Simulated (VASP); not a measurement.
# AlIn3N4 (Cmmm) in VASP: further runs

AlIn3N4 is run at these levels: PBE; tasks: single point, relaxation of cell and atoms.

Program: VASP 6.6.1. These are calculated values, not measurements. Logs are shortened: lines on timing, memory, paths and dates and some standing lists are left out, and cuts for length are marked.

## 1. The cell of the first run

It takes space group Cmmm (No. 65, orthorhombic). The conventional cell has a = 7.224 Å, b = 10.216 Å, c = 3.612 Å, α = 90.00°, β = 90.00°, γ = 90.00°. Al (site symmetry mmm) has 6 N at 2.55 Å within 3.4 Å. Within 3.4 Å of In (site symmetry 2/m) lie 6 N at 2.55 Å. Within 3.4 Å of In (site symmetry mmm) lie 6 N at 2.55 Å. Within 3.4 Å of N (site symmetry 2mm) lie 4 In at 2.55 Å and 2 Al at 2.55 Å. Within 3.4 Å of N (site symmetry m2m) lie 1 Al at 2.55 Å and 5 In at 2.55 Å.

## 2. Single point, PBE

Contents of INCAR:

```
  ALGO = Normal
  EDIFF = 1E-6
  ENCUT = 600
  GGA = PE
  GGA_COMPAT = False
  ISIF = 2
  ISMEAR = 0
  LASPH = True
  LCHARG = False
  LREAL = False
  LWAVE = False
  NBANDS = 41
  NELM = 120
  PREC = Accurate
  SIGMA = 0.1
```

Contents of KPOINTS:

```
k-points
0
Gamma
  4 4 6
```

Contents of POSCAR:

```
AlIn3N4
1.0
    3.6119588500     -5.1080811900      0.0000000000
    3.6119588500      5.1080811900      0.0000000000
    0.0000000000      0.0000000000      3.6119588500
Al In N
1 3 4
Direct
    0.5000000000      0.5000000000      0.5000000000
    0.5000000000      0.0000000000      0.0000000000
    0.0000000000      0.0000000000      0.5000000000
    0.0000000000      0.5000000000      0.0000000000
    0.7500000000      0.7500000000      0.0000000000
    0.7500000000      0.2500000000      0.5000000000
    0.2500000000      0.7500000000      0.5000000000
    0.2500000000      0.2500000000      0.0000000000
```

Potentials or basis: VASP PAW PBE potentials, release 64 (Al, In_d, N).

The run is started by

```sh
$ cat potpaw_PBE.64/Al/POTCAR potpaw_PBE.64/In_d/POTCAR potpaw_PBE.64/N/POTCAR > POTCAR
$ mpirun -np 1 vasp_std > vasp.out
```

OUTCAR:

```text
EDIFF = 1E-6
   ENCUT = 600
   GGA = PE
   ISIF = 2
   ISMEAR = 0
   LASPH = True
   LREAL = False
   NELM = 120
   PREC = Accurate

 ion  position               nearest neighbor table
   1  0.500  0.500  0.500-   6 2.55   7 2.55   5 2.55   8 2.55   5 2.55   8 2.55   2 3.61   4 3.61
                             2 3.61   4 3.61   2 3.61   2 3.61   4 3.61   4 3.61   3 3.61   3 3.61
   2  0.500  0.000  0.000-   5 2.55   8 2.55   7 2.55   6 2.55   6 2.55   7 2.55   1 3.61   3 3.61
                             1 3.61   3 3.61   1 3.61   1 3.61   3 3.61   3 3.61   4 3.61   4 3.61
   3  0.000  0.000  0.500-   6 2.55   7 2.55   5 2.55   8 2.55   5 2.55   8 2.55   2 3.61   4 3.61
                             2 3.61   4 3.61   4 3.61   4 3.61   2 3.61   2 3.61   1 3.61   1 3.61
   4  0.000  0.500  0.000-   5 2.55   8 2.55   7 2.55   6 2.55   6 2.55   7 2.55   1 3.61   3 3.61
                             1 3.61   3 3.61   3 3.61   3 3.61   1 3.61   1 3.61   2 3.61   2 3.61
   5  0.750  0.750  0.000-   2 2.55   4 2.55   3 2.55   1 2.55   1 2.55   3 2.55
   6  0.750  0.250  0.500-   1 2.55   3 2.55   2 2.55   4 2.55   2 2.55   4 2.55
   7  0.250  0.750  0.500-   1 2.55   3 2.55   2 2.55   4 2.55   2 2.55   4 2.55
   8  0.250  0.250  0.000-   2 2.55   4 2.55   3 2.55   1 2.55   1 2.55   3 2.55

  LATTYP: Found a base centered orthorhombic cell.
 ALAT       =     7.2239177000
 B/A-ratio  =     1.4142135617
 C/A-ratio  =     0.5000000000

  Lattice vectors:

 A1 = (   3.6119588500,  -5.1080811900,   0.0000000000)
 A2 = (   3.6119588500,   5.1080811900,   0.0000000000)
 A3 = (   0.0000000000,   0.0000000000,   3.6119588500)

Analysis of symmetry for initial positions (statically):
=====================================================================
 Subroutine PRICEL returns:
 Original cell was already a primitive cell.

 Routine SETGRP: Setting up the symmetry group for a
 base centered orthorhombic supercell.

 Subroutine GETGRP returns: Found  8 space group operations
 (whereof  8 operations were pure point group operations)
 out of a pool of  8 trial point group operations.

The static configuration has the point symmetry D_2h.

Analysis of symmetry for dynamics (positions and initial velocities):
=====================================================================
 Subroutine PRICEL returns:
 Original cell was already a primitive cell.

 Routine SETGRP: Setting up the symmetry group for a
 base centered orthorhombic supercell.

 Subroutine GETGRP returns: Found  8 space group operations
 (whereof  8 operations were pure point group operations)
 out of a pool of  8 trial point group operations.

The dynamic configuration has the point symmetry D_2h.

 Subroutine INISYM returns: Found  8 space group operations
 (whereof  8 operations are pure point group operations),
 and found     1 'primitive' translations

----------------------------------------------------------------------------------------

                                     Primitive cell

  volume of cell :     133.2826

  direct lattice vectors                    reciprocal lattice vectors
     3.611958850 -5.108081190  0.000000000     0.138429041 -0.097884114  0.000000000
     3.611958850  5.108081190  0.000000000     0.138429041  0.097884114  0.000000000
     0.000000000  0.000000000  3.611958850     0.000000000  0.000000000  0.276858082

  length of vectors
     6.256096241  6.256096241  3.611958850     0.169540258  0.169540258  0.276858082

  position of ions in fractional coordinates (direct lattice)
     0.500000000  0.500000000  0.500000000
     0.500000000  0.000000000  0.000000000
     0.000000000  0.000000000  0.500000000
     0.000000000  0.500000000  0.000000000
     0.750000000  0.750000000  0.000000000
     0.750000000  0.250000000  0.500000000
     0.250000000  0.750000000  0.500000000
     0.250000000  0.250000000  0.000000000

  ion indices of the primitive-cell ions
   primitive index   ion index
                 1           1
                 2           2
                 3           3
[... 48 lines left out ...]
   LORBIT       =      0    0 simple, 1 ext, 2 COOP (PROOUT), +10 PAW based schemes
   GGA     = PE    functional components
   LHFCALC =     F    Hartree Fock is set to
   AEXX    =    0.0000 exact exchange contribution
   IVDW    =     0    specifies the selected vdW correction
   LEPSILON=     F    determine dielectric tensor
   LRPA    =     F    only Hartree local field effects (RPA)
 non-spin polarized calculation
 Gauss-broadening in eV      SIGMA  =   0.10
  energy-cutoff  :      600.00
  volume of cell :      133.28
 maximum number of plane-waves:      4490
 NGX is ok and might be reduce to    50
   NGX = 25   NGY = 25   NGZ = 15

 number of electron      62.0000005 magnetization

 Free energy of the ion-electron system (eV)
  ---------------------------------------------------
  ext. energy  EPLUGINS =         0.00000000
  ---------------------------------------------------
  free energy    TOTEN  =       -39.86081219 eV

  energy without entropy =      -39.85149406  energy(sigma->0) =      -39.85615313

 E-fermi :   5.1559     XC(G=0): -10.3432

 val. band max:        5.1355338101   @ k =   0.0000   0.0000   0.0000
 cond. band min:       5.5792040116   @ k =  -0.2500   0.2500   0.0000
 fundamental gap:      0.4436702015
 Fermi energy:         5.1559466379

 k-point     1 :       0.0000    0.0000    0.0000
  band No.  band energies     occupation
      1      -9.1393      2.00000
      2      -8.6359      2.00000
      3      -8.5905      2.00000
      4      -8.5879      2.00000
      5      -8.5597      2.00000
      6      -8.5585      2.00000
[... 33 lines left out ...]
     40      11.8903      0.00000
     41      12.3339      0.00000

 k-point     2 :       0.2500    0.0000    0.0000
  band No.  band energies     occupation
      1      -9.0860      2.00000
      2      -8.6363      2.00000
      3      -8.6186      2.00000
      4      -8.5832      2.00000
      5      -8.5745      2.00000
      6      -8.5498      2.00000
[... 957 lines left out ...]
     40      11.9576      0.00000
     41      12.0377      0.00000

 k-point    24 :       0.5000    0.0000    0.5000
  band No.  band energies     occupation
      1      -9.0125      2.00000
      2      -8.9878      2.00000
      3      -8.8556      2.00000
      4      -8.6123      2.00000
      5      -8.5974      2.00000
      6      -8.5872      2.00000
[... 33 lines left out ...]
     40      12.0125      0.00000
     41      12.1516      0.00000

 [... further k-points ...]

------------------------ aborting loop because EDIFF is reached ----------------------------------------

  FORCE on cell =-STRESS in cart. coord.  units (eV):
  Direction    XX          YY          ZZ          XY          YZ          ZX
  --------------------------------------------------------------------------------------
  -------------------------------------------------------------------------------------
  Total      -21.2527793    -21.2987313    -21.1534580     -0.0000000      0.0000000      0.0000000
  in kB     -255.4776656   -256.0300503   -254.2837333     -0.0000000      0.0000000      0.0000000
  external PRESSURE =    -255.2638164 kB  Pullay stress =       0.0000000 kB

 VOLUME and BASIS-vectors are now :
 -----------------------------------------------------------------------------
  energy-cutoff  :      600.00
  volume of cell :      133.28
      direct lattice vectors                 reciprocal lattice vectors
     3.611958850 -5.108081190  0.000000000     0.138429041 -0.097884114  0.000000000
     3.611958850  5.108081190  0.000000000     0.138429041  0.097884114  0.000000000
     0.000000000  0.000000000  3.611958850     0.000000000  0.000000000  0.276858082

 POSITION                                       TOTAL-FORCE (eV/Angst)
 -----------------------------------------------------------------------------------
      3.61196      0.00000      1.80598        -0.000000      0.000000      0.000000
      1.80598     -2.55404      0.00000         0.000000     -0.000000      0.000000
      0.00000      0.00000      1.80598         0.000000      0.000000      0.000000
      1.80598      2.55404      0.00000         0.000000      0.000000      0.000000
      5.41794      0.00000      0.00000        -0.735903      0.000000      0.000000
      3.61196     -2.55404      1.80598         0.000000      0.522214      0.000000
      3.61196      2.55404      1.80598         0.000000     -0.522214      0.000000
      1.80598      0.00000      0.00000         0.735903      0.000000     -0.000000
 -----------------------------------------------------------------------------------
    total drift:                                0.000000      0.000000     -0.000000

  FREE ENERGIE OF THE ION-ELECTRON SYSTEM (eV)
  ---------------------------------------------------
  free  energy   TOTEN  =       -39.8608121922 eV

  energy  without entropy=      -39.8514940642  energy(sigma->0) =      -39.85615313
```

It took 5.6 min on 1 thread of Oxide Virtual Turin-like, shared host; peak memory 0.31 GiB.

Results:

* Free energy: -39.8608 eV
* Pressure: -25.5 GPa
* Largest force: 0.736 eV/Å
* Band gap on the k mesh: 0.01 eV (least direct gap 0.20 eV)

Forces on the atoms (eV/Å):
```
Al   0.000  0.000  0.000
In   0.000  0.000  0.000
In   0.000  0.000  0.000
In   0.000  0.000  0.000
N   -0.736  0.000  0.000
N    0.000  0.522  0.000
N    0.000 -0.522  0.000
N    0.736  0.000  0.000
```

Stress tensor (GPa, compression positive):
```
-25.55   0.00   0.00
  0.00 -25.60   0.00
  0.00   0.00 -25.43
```

Levels at points of the mesh, in eV from the valence-band top:
| k point | band 28 | band 29 | band 30 | band 31 | band 32 | band 33 | band 34 | band 35 |
| --- | --- | --- | --- | --- | --- | --- | --- | --- |
| (0.00, 0.00, 0.00) | -0.30 | -0.30 | -0.22 | -0.19 | 0.01 | 0.04 | 2.64 | 2.70 |
| (0.50, 0.00, 0.00) | -0.28 | -0.27 | -0.13 | -0.13 | 1.75 | 1.79 | 2.15 | 2.17 |
| (0.50, 0.50, 0.00) | -0.92 | -0.92 | -0.30 | -0.07 | 1.99 | 2.17 | 3.65 | 3.82 |
| (0.00, 0.00, 0.50) | -2.02 | -1.97 | -0.30 | -0.07 | 2.60 | 2.80 | 3.66 | 3.82 |
| (0.50, 0.00, 0.50) | -1.06 | -0.94 | -0.89 | -0.86 | 2.09 | 2.09 | 2.21 | 2.24 |
| (0.50, 0.50, 0.50) | -0.58 | -0.55 | -0.22 | -0.19 | 0.01 | 0.04 | 2.64 | 2.70 |

Caveat: the cell stands under tension; the smearing spreads over this small gap; semilocal functionals underestimate gaps, and a narrow one can read as zero; spin-orbit coupling is left out, which moves the levels of the heavy elements. A k mesh can miss the band edges.

## 3. Single point, PBE

This run uses another cell than the first one, of 11.95 Å³/atom.

Contents of INCAR:

```
SYSTEM = AlIn3N4
ALGO = Normal
EDIFF = 1E-6
ENCUT = 600
GGA = PE
GGA_COMPAT = .FALSE.
ISIF = 2
ISMEAR = 0
LASPH = .TRUE.
LCHARG = .FALSE.
LREAL = .FALSE.
LWAVE = .FALSE.
NBANDS = 41
NELM = 120
PREC = Accurate
SIGMA = 0.1
```

Contents of KPOINTS:

```
k-points
0
G
  4 4 6
  0 0 0
```

Contents of POSCAR:

```
AlIn3N4
1.0
    3.2368824484     -4.5731099544      0.0000000000
    3.2368824484      4.5731099544      0.0000000000
    0.0000000000      0.0000000000      3.2287698149
Al In N
1 3 4
Direct
    0.5000000000      0.5000000000      0.5000000000
    0.5000000000      0.0000000000      0.0000000000
    0.0000000000      0.0000000000      0.5000000000
    0.0000000000      0.5000000000      0.0000000000
    0.7272704065      0.7272704065      0.0000000000
    0.7368367407      0.2631632593      0.5000000000
    0.2631632593      0.7368367407      0.5000000000
    0.2727295935      0.2727295935      0.0000000000
```

Potentials or basis: VASP PAW PBE potentials, release 64 (Al, In_d, N).

The run is started by

```sh
$ cat potpaw_PBE.64/Al/POTCAR potpaw_PBE.64/In_d/POTCAR potpaw_PBE.64/N/POTCAR > POTCAR
$ mpirun -np 1 vasp_std > vasp.out
```

It took 4.7 min on 1 thread of Oxide Virtual Turin-like, shared host; peak memory 0.27 GiB.

Results (log left out):

* Free energy: -44.2946 eV
* Pressure: -0.2 GPa
* Largest force: 0.045 eV/Å
* Band gap on the k mesh: 0.30 eV

Forces on the atoms (eV/Å):
```
Al   0.000  0.000  0.000
In   0.000  0.000  0.000
In   0.000  0.000  0.000
In   0.000  0.000  0.000
N    0.020  0.000  0.000
N    0.000  0.045  0.000
N    0.000 -0.045  0.000
N   -0.020  0.000  0.000
```

Stress tensor (GPa, compression positive):
```
 0.08  0.00  0.00
 0.00 -0.28  0.00
 0.00  0.00 -0.32
```

Levels at points of the mesh, in eV from the valence-band top:
| k point | band 27 | band 28 | band 29 | band 30 | band 31 | band 32 | band 33 | band 34 | band 35 | band 36 |
| --- | --- | --- | --- | --- | --- | --- | --- | --- | --- | --- |
| (0.00, 0.00, 0.00) | -0.91 | -0.89 | -0.85 | -0.11 | 0.00 | 0.30 | 0.83 | 3.11 | 3.26 | 6.52 |
| (0.50, 0.00, 0.00) | -1.78 | -0.84 | -0.73 | -0.57 | -0.50 | 2.66 | 3.03 | 3.91 | 4.07 | 5.95 |
| (0.50, 0.50, 0.00) | -1.84 | -1.77 | -1.68 | -1.06 | -0.16 | 2.94 | 3.97 | 5.34 | 5.64 | 6.01 |
| (0.00, 0.00, 0.50) | -3.74 | -3.22 | -3.15 | -0.83 | -0.20 | 3.52 | 4.60 | 4.71 | 5.60 | 6.36 |
| (0.50, 0.00, 0.50) | -2.76 | -1.86 | -1.79 | -1.75 | -1.43 | 2.57 | 3.42 | 4.20 | 4.40 | 5.57 |
| (0.50, 0.50, 0.50) | -2.73 | -0.82 | -0.66 | -0.16 | -0.02 | 0.56 | 0.95 | 2.86 | 3.25 | 6.29 |

Caveat: semilocal functionals underestimate gaps, and a narrow one can read as zero; spin-orbit coupling is left out, which moves the levels of the heavy elements.

## 4. Relaxation of cell and atoms, PBE

Contents of INCAR:

```
SYSTEM = AlIn3N4
PREC = Accurate
ENCUT = 600
EDIFF = 1E-7
ISMEAR = 0
SIGMA = 0.1
LREAL = .False.
LASPH = .True.
NELM = 120
ALGO = Normal
ISIF = 3
LWAVE = .False.
LCHARG = .False.
GGA = PE
IBRION = 2
NSW = 90
EDIFFG = -0.04
GGA_COMPAT = .False.
NELMIN = 4
```

Contents of KPOINTS:

```
Automatic mesh
0
Gamma
  4 4 6
  0 0 0
```

Contents of POSCAR:

```
AlIn3N4
1.0
    3.6119588500     -5.1080811900      0.0000000000
    3.6119588500      5.1080811900      0.0000000000
    0.0000000000      0.0000000000      3.6119588500
Al In N
1 3 4
Direct
    0.5000000000      0.5000000000      0.5000000000
    0.5000000000      0.0000000000      0.0000000000
    0.0000000000      0.0000000000      0.5000000000
    0.0000000000      0.5000000000      0.0000000000
    0.7500000000      0.7500000000      0.0000000000
    0.7500000000      0.2500000000      0.5000000000
    0.2500000000      0.7500000000      0.5000000000
    0.2500000000      0.2500000000      0.0000000000
```

The run is started by

```sh
$ cat potpaw_PBE.64/Al/POTCAR potpaw_PBE.64/In_d/POTCAR potpaw_PBE.64/N/POTCAR > POTCAR
$ mpirun -np 1 vasp_std > vasp.out
```

Run time: 44 min. Hardware: 1 thread of Oxide Virtual Turin-like, shared host; peak memory 0.34 GiB.

The run converged. Its results:

| Quantity | Value |
| --- | --- |
| Free energy | -44.3365 eV |
| Relaxed volume | 11.94 Å³/atom |
| Relaxed cell | a = 5.602 Å, b = 5.602 Å, c = 3.224 Å, α = 90.00°, β = 90.00°, γ = 109.28° |
| Space group after relaxing (to 0.1 Å) | Cmmm (No. 65) |
| Energy gained by relaxing | 559.5 meV/atom |
| Ionic steps | 11 |
| Pressure after relaxing | 0.1 GPa |
| Largest force after relaxing | 0.038 eV/Å |
| Band gap on the k mesh | 0.30 eV |

Forces in eV/Å, atoms in the order of the input:
```
Al   0.000  0.000  0.000
In   0.000  0.000  0.000
In   0.000  0.000  0.000
In   0.000  0.000  0.000
N    0.019  0.000  0.000
N    0.000  0.038  0.000
N    0.000 -0.038  0.000
N   -0.019  0.000  0.000
```

Stress tensor (GPa, compression positive):
```
-0.12  0.00  0.00
 0.00  0.06  0.00
 0.00  0.00  0.25
```

Step by step:
| step | energy change (eV) | largest force (eV/Å) | pressure (GPa) | volume (Å³) |
| --- | --- | --- | --- | --- |
| 1 | 0.0000 | 0.7360 | -25.52 | 133.28 |
| 2 | -3.7807 | 1.9148 | 18.38 | 88.36 |
| 3 | -4.1619 | 1.5988 | 0.40 | 96.04 |
| 4 | -4.1604 | 1.6232 | 1.66 | 95.37 |
| 5 | -4.4168 | 0.6343 | 2.38 | 94.42 |
| 6 | -4.4573 | 0.0981 | 3.27 | 93.86 |
| 7 | -4.4568 | 0.0504 | -3.20 | 97.36 |
| 8 | -4.4753 | 0.0544 | -0.07 | 95.57 |
| 9 | -4.4753 | 0.0552 | -0.01 | 95.54 |
| 10 | -4.4757 | 0.0444 | 0.03 | 95.51 |
| 11 | -4.4757 | 0.0379 | 0.06 | 95.49 |

Final structure:
```
Al In N
1.0
     3.24206   -4.56862    0.00000
     3.24206    4.56862    0.00000
     0.00000    0.00000    3.22354
Al In N
1 3 4
Cartesian
  3.2421 0.0000 1.6118
  1.6210 -2.2843 0.0000
  0.0000 0.0000 1.6118
  1.6210 2.2843 0.0000
  4.7111 0.0000 0.0000
  3.2421 -2.1702 1.6118
  3.2421 2.1702 1.6118
  1.7730 0.0000 0.0000
```

Levels at points of the mesh, in eV from the valence-band top:
```tsv
k point	band 29	band 30	band 31	band 32	band 33	band 34
(0.00, 0.00, 0.00)	-0.85	-0.11	0.00	0.30	0.81	3.13
(0.50, 0.00, 0.00)	-0.74	-0.57	-0.50	2.67	3.04	3.93
(0.50, 0.50, 0.00)	-1.70	-1.06	-0.16	2.94	3.97	5.37
(0.00, 0.00, 0.50)	-3.16	-0.85	-0.22	3.53	4.55	4.72
(0.50, 0.00, 0.50)	-1.81	-1.76	-1.43	2.57	3.43	4.19
(0.50, 0.50, 0.50)	-0.68	-0.17	-0.02	0.57	0.95	2.83
```

Caveat: the volume moved by over 15 % at a fixed basis, so the end points are rough; semilocal functionals underestimate gaps, and a narrow one can read as zero; spin-orbit coupling is left out, which moves the levels of the heavy elements.

## 5. The runs side by side

```csv
task,cell,gap on the mesh (eV),pressure (GPa),largest force (eV/Å)
single point,"a = 6.256, b = 6.256, c = 3.612 Å, angles 90.0, 90.0, 109.5°, 8 atoms, atomic positions A",0.01,-25.5,0.74
single point,"a = 5.603, b = 5.603, c = 3.229 Å, angles 90.0, 90.0, 109.4°, 8 atoms, atomic positions B",0.30,-0.2,0.05
relaxation of cell and atoms,"relaxed from a = 6.256, b = 6.256, c = 3.612 Å, angles 90.0, 90.0, 109.5°, 8 atoms, atomic positions A",0.30,0.1,0.04
```

Alike in all rows: level PBE; potentials or basis VASP PAW PBE potentials, release 64 (Al, In_d, N); no spin polarisation; k mesh 4 × 4 × 6; cutoff (eV) 600; smearing gaussian 0.1 eV.

Caveats: semilocal functionals underestimate gaps, and a narrow one can read as zero; spin-orbit coupling is left out, which moves the levels of the heavy elements; the cell stands under tension (at least some runs); the smearing spreads over this small gap (at least some runs); the volume moved by over 15 % at a fixed basis, so the end points are rough (at least some runs).

Total energies depend on the potentials used, so only differences within one code and one set of settings carry meaning.

The gap in the log of VASP goes by the Fermi energy; the results here count the filled bands.